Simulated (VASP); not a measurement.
# Si4Ru (I4_1/amd) in VASP: single point with PBE

Aim: the single point of Si4Ru with PBE.

Everything below comes from runs of VASP 6.6.1. Logs are shortened: lines on timing, memory, paths and dates and some standing lists are left out, and cuts for length are marked.

### Step 1. The cell of the first run

It takes space group I4_1/amd (No. 141, tetragonal). The conventional cell has a = 7.293 Å, b = 7.293 Å, c = 5.856 Å, α = 90.00°, β = 90.00°, γ = 90.00°. Si (site symmetry m) has 2 Ru at 2.41 to 2.47 Å and 13 Si at 2.51 to 3.65 Å within 3.7 Å. Within 3.2 Å of Ru (site symmetry -4m2) lie 8 Si at 2.41 to 2.47 Å.

The cell was generated, and may not be a known phase.

### Step 2. Single point, PBE

File INCAR:

```
SYSTEM = Si4Ru
PREC = Accurate ; ENCUT = 500
EDIFF = 1E-6 ; ISMEAR = 0
SIGMA = 0.2 ; LREAL = .FALSE.
LASPH = .TRUE. ; NELM = 120
ALGO = Normal ; ISIF = 2
LWAVE = .FALSE. ; LCHARG = .TRUE.
GGA = PE ; LELF = .TRUE.
LVHAR = .TRUE. ; NBANDS = 41
GGA_COMPAT = .FALSE.
```

File KPOINTS:

```
Automatic mesh
0
G
  3 3 3
  0 0 0
```

File POSCAR:

```
Si4Ru
1.0
   -3.6463050260      3.6463050260      2.9278707702
    3.6463050260     -3.6463050260      2.9278707702
    3.6463050260      3.6463050260     -2.9278707702
Si Ru
8 2
Direct
    0.0365080946      0.8564337669      0.1800743277
    0.0736405608      0.3935662331      0.6800743277
    0.6064337669      0.9263594392      0.3199256723
    0.6763594392      0.8564337669      0.8199256723
    0.1435662331      0.3236405608      0.1800743277
    0.7134919054      0.3935662331      0.3199256723
    0.6064337669      0.2865080946      0.6800743277
    0.1435662331      0.9634919054      0.8199256723
    0.5000000000      0.5000000000      0.0000000000
    0.2500000000      0.7500000000      0.5000000000
```

Potentials or basis: VASP PAW PBE potentials, release 64 (Si, Ru_pv).

Command:

```console
$ cat potpaw_PBE.64/Si/POTCAR potpaw_PBE.64/Ru_pv/POTCAR > POTCAR
$ mpirun -np 1 vasp_std > vasp.out
```

OUTCAR:

```text
SYSTEM = Si4Ru
   PREC = Accurate
   ENCUT = 500
   EDIFF = 1E-6
   ISMEAR = 0
   LREAL = .FALSE.
   LASPH = .TRUE.
   NELM = 120
   ISIF = 2
   GGA = PE

 ion  position               nearest neighbor table
   1  0.037  0.856  0.180-  10 2.41   9 2.47   8 2.51   5 2.51   4 2.63   6 2.90   3 3.05   7 3.05
                             7 3.05   3 3.05
   2  0.074  0.394  0.680-   9 2.41  10 2.47   3 2.51   7 2.51   6 2.63   4 2.90   8 3.05   5 3.05
                             5 3.05   8 3.05
   3  0.606  0.926  0.320-   9 2.41  10 2.47   2 2.51   6 2.51   7 2.63   5 2.90   1 3.05   4 3.05
                             4 3.05   1 3.05
   4  0.676  0.856  0.820-  10 2.41   9 2.47   5 2.51   8 2.51   1 2.63   2 2.90   7 3.05   3 3.05
                             3 3.05   7 3.05
   5  0.144  0.324  0.180-  10 2.41   9 2.47   4 2.51   1 2.51   8 2.63   3 2.90   6 3.05   2 3.05
                             2 3.05   6 3.05
   6  0.713  0.394  0.320-   9 2.41  10 2.47   7 2.51   3 2.51   2 2.63   1 2.90   5 3.05   8 3.05
                             8 3.05   5 3.05
   7  0.606  0.287  0.680-   9 2.41  10 2.47   6 2.51   2 2.51   3 2.63   8 2.90   4 3.05   1 3.05
                             1 3.05   4 3.05
   8  0.144  0.963  0.820-  10 2.41   9 2.47   1 2.51   4 2.51   5 2.63   7 2.90   2 3.05   6 3.05
                             6 3.05   2 3.05
   9  0.500  0.500  0.000-   6 2.41   7 2.41   2 2.41   3 2.41   4 2.47   5 2.47   1 2.47   8 2.47

  10  0.250  0.750  0.500-   1 2.41   8 2.41   5 2.41   4 2.41   3 2.47   2 2.47   7 2.47   6 2.47

  LATTYP: Found a body centered tetragonal cell.
 ALAT       =     7.2926100520
 C/A-ratio  =     0.8029692385

  Lattice vectors:

 A1 = (  -3.6463050260,   3.6463050260,   2.9278707702)
 A2 = (   3.6463050260,  -3.6463050260,   2.9278707702)
 A3 = (   3.6463050260,   3.6463050260,  -2.9278707702)

Analysis of symmetry for initial positions (statically):
=====================================================================
 Subroutine PRICEL returns:
 Original cell was already a primitive cell.

 Routine SETGRP: Setting up the symmetry group for a
 body centered tetragonal supercell.

 Subroutine GETGRP returns: Found 16 space group operations
 (whereof  8 operations were pure point group operations)
 out of a pool of 16 trial point group operations.

The static configuration has the point symmetry D_2d.
 The point group associated with its full space group is D_4h.

Analysis of symmetry for dynamics (positions and initial velocities):
=====================================================================
 Subroutine PRICEL returns:
 Original cell was already a primitive cell.

 Routine SETGRP: Setting up the symmetry group for a
 body centered tetragonal supercell.
[... 116 lines left out ...]
   EMIN   =  10.00;   EMAX   =-10.00  energy-range for DOS
   EFERMI =   0.00;   METHOD = LEGACY
   ISMEAR =     0;   SIGMA  =   0.20  broadening in eV -4-tet -1-fermi 0-gaus
   EFERMI_NEDOS =   21; number of points for ismear=-14 and -15
   IALGO  =     38    algorithm
   IMIX   =      4    mixing-type and parameters
     AMIX     =   0.40;   BMIX     =  1.00
     AMIX_MAG =   1.60;   BMIX_MAG =  1.00
  volume/ion in A,a.u.               =      15.57       105.08
  Fermi-wavevector in a.u.,A,eV,Ry     =   1.191295  2.251221 19.309165  1.419184
  Thomas-Fermi vector in A             =   2.327360
   LORBIT       =      0    0 simple, 1 ext, 2 COOP (PROOUT), +10 PAW based schemes
   GGA     = PE    functional components
   LHFCALC =     F    Hartree Fock is set to
   AEXX    =    0.0000 exact exchange contribution
   IVDW    =     0    specifies the selected vdW correction
   LEPSILON=     F    determine dielectric tensor
   LRPA    =     F    only Hartree local field effects (RPA)
 non-spin polarized calculation
 Gauss-broadening in eV      SIGMA  =   0.20
  energy-cutoff  :      500.00
  volume of cell :      155.71
 maximum number of plane-waves:      3967
 NGX is ok and might be reduce to    48
   NGX = 21   NGY = 21   NGZ = 21

 number of electron      60.0000006 magnetization

 Free energy of the ion-electron system (eV)
  ---------------------------------------------------
  ext. energy  EPLUGINS =         0.00000000
  ---------------------------------------------------
  free energy    TOTEN  =       -62.43538605 eV

  energy without entropy =      -62.36394978  energy(sigma->0) =      -62.39966791

 E-fermi :   9.0827     XC(G=0): -11.1906

 val. band max:        8.9334795284   @ k =  -0.3333  -0.3333   0.3333
 cond. band min:       9.1094427623   @ k =   0.3333   0.0000   0.0000
 fundamental gap:      0.1759632340
 Fermi energy:         9.0826945910

 k-point     1 :       0.0000    0.0000    0.0000
  band No.  band energies     occupation
      1     -33.5384      2.00000
      2     -33.5374      2.00000
      3     -33.4224      2.00000
      4     -33.4224      2.00000
      5     -33.4133      2.00000
      6     -33.4133      2.00000
[... 253 lines left out ...]
     40      12.9799      0.00000
     41      13.0198      0.00000

------------------------ aborting loop because EDIFF is reached ----------------------------------------

  FORCE on cell =-STRESS in cart. coord.  units (eV):
  Direction    XX          YY          ZZ          XY          YZ          ZX
  --------------------------------------------------------------------------------------
  -------------------------------------------------------------------------------------
  Total        0.0253509      0.0253509      0.2254615      0.0000000      0.0000000      0.0000000
  in kB        0.2608475      0.2608475      2.3198781      0.0000000      0.0000000      0.0000000
  external PRESSURE =       0.9471910 kB  Pullay stress =       0.0000000 kB

 VOLUME and BASIS-vectors are now :
 -----------------------------------------------------------------------------
  energy-cutoff  :      500.00
  volume of cell :      155.71
      direct lattice vectors                 reciprocal lattice vectors
    -3.646305026  3.646305026  2.927870770     0.000000000  0.137125116  0.170772565
     3.646305026 -3.646305026  2.927870770     0.137125116  0.000000000  0.170772565
     3.646305026  3.646305026 -2.927870770     0.137125116  0.137125116  0.000000000

 POSITION                                       TOTAL-FORCE (eV/Angst)
 -----------------------------------------------------------------------------------
      3.64631     -2.33309      2.08718        -0.000000     -0.007954      0.000531
      3.64631      1.31321     -0.62325        -0.000000     -0.007954     -0.000531
      2.33309      0.00000      3.55112         0.007954      0.000000      0.000531
      3.64631      2.33309      2.08718        -0.000000      0.007954      0.000531
      1.31321     -0.00000      0.84069        -0.007954      0.000000     -0.000531
      0.00000      2.33309      2.30462        -0.000000      0.007954     -0.000531
      1.31321      3.64631      0.62325        -0.007954      0.000000      0.000531
      5.97940      0.00000      0.84069         0.007954      0.000000     -0.000531
      0.00000      0.00000      2.92787        -0.000000      0.000000      0.000000
      3.64631      0.00000      1.46394        -0.000000      0.000000      0.000000
 -----------------------------------------------------------------------------------
    total drift:                                0.000000     -0.000000     -0.000000

  FREE ENERGIE OF THE ION-ELECTRON SYSTEM (eV)
  ---------------------------------------------------
  free  energy   TOTEN  =       -62.4353860460 eV

  energy  without entropy=      -62.3639497812  energy(sigma->0) =      -62.39966791
```

stdout:

```text
POSCAR found type information on POSCAR SiRu
 POSCAR found :  2 types and      10 ions
 scaLAPACK will be used
 LDA part: xc-table for (Slater+PW92), standard interpolation
 POSCAR, INCAR and KPOINTS ok, starting setup
 FFT: planning ... GRIDC
 FFT: planning ... GRID_SOFT
 FFT: planning ... GRID
 WAVECAR not read
 entering main loop
```

Run time: 64 s. Hardware: 1 thread of AMD EPYC (Zen 3), shared host; peak memory 0.28 GiB.

What came out:

```
Free energy            : -62.4354 eV
Pressure               : 0.1 GPa
Largest force          : 0.008 eV/Å
Band gap on the k mesh : zero (bands 30 and 31 overlap by 1.73 eV)
```

Forces in eV/Å, atoms in the order of the input:
```
Si   0.000 -0.008  0.001
Si   0.000 -0.008 -0.001
Si   0.008  0.000  0.001
Si   0.000  0.008  0.001
Si  -0.008  0.000 -0.001
Si   0.000  0.008 -0.001
Si  -0.008  0.000  0.001
Si   0.008  0.000 -0.001
Ru   0.000  0.000  0.000
Ru   0.000  0.000  0.000
```

Levels at points of the mesh, in eV from the Fermi level:
```
           k point  band 28  band 29  band 30  band 31  band 32  band 33
(0.00, 0.00, 0.00)    -1.28    -0.46    -0.46    -0.36     1.23     1.58
```

Caveat: the k points lie up to 0.46 Å⁻¹ apart, too coarse for converged energies and pressures of a metal.

The gap in the log of VASP goes by the Fermi energy; the results here count the filled bands.